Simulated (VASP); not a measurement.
Crystal: CuO.

```
CELL_PARAMETERS angstrom
0.00000 2.11656 2.11656
2.11656 0.00000 2.11656
2.11656 2.11656 0.00000
ATOMIC_POSITIONS crystal
Cu 0.02950 0.02810 0.90803
O 0.47050 0.47190 0.59197
```

Program: VASP 6.6.1. Alike in all runs: task single point; no spin polarisation; cell as given; k mesh 11 × 11 × 11; cutoff (eV) 520; smearing fermi-dirac 0.05 eV.

Q: Order these runs on this cell by their pressure, lowest first.
A. level LDA; potentials or basis VASP PAW LDA potentials, release 64 (Cu, O)
B. level r2SCAN; potentials or basis VASP PAW PBE potentials, release 64 (Cu, O)
C. level PBE; potentials or basis VASP PAW PBE potentials, release 64 (Cu, O)

A: A (2.4 GPa), B (12.0 GPa), C (19.2 GPa).

Caveats: an odd number of electrons without spin polarisation forces a metal; a magnetic or distorted state may lie lower; the cell stands under pressure (at least some runs); the PAW data sets were made with another functional, which shifts forces and pressure a little (at least some runs).

Wall-clock times with 2 atoms in the input: PBE single point, 74 s; LDA single point, 78 s; r2SCAN single point, 3.9 min. They ran on one MPI rank of Intel Xeon 6975P-C (Granite Rapids). Launch command: `mpirun -np 1 vasp_std > vasp.out`. This isn't a like-for-like benchmark. The hosts were shared with other jobs.
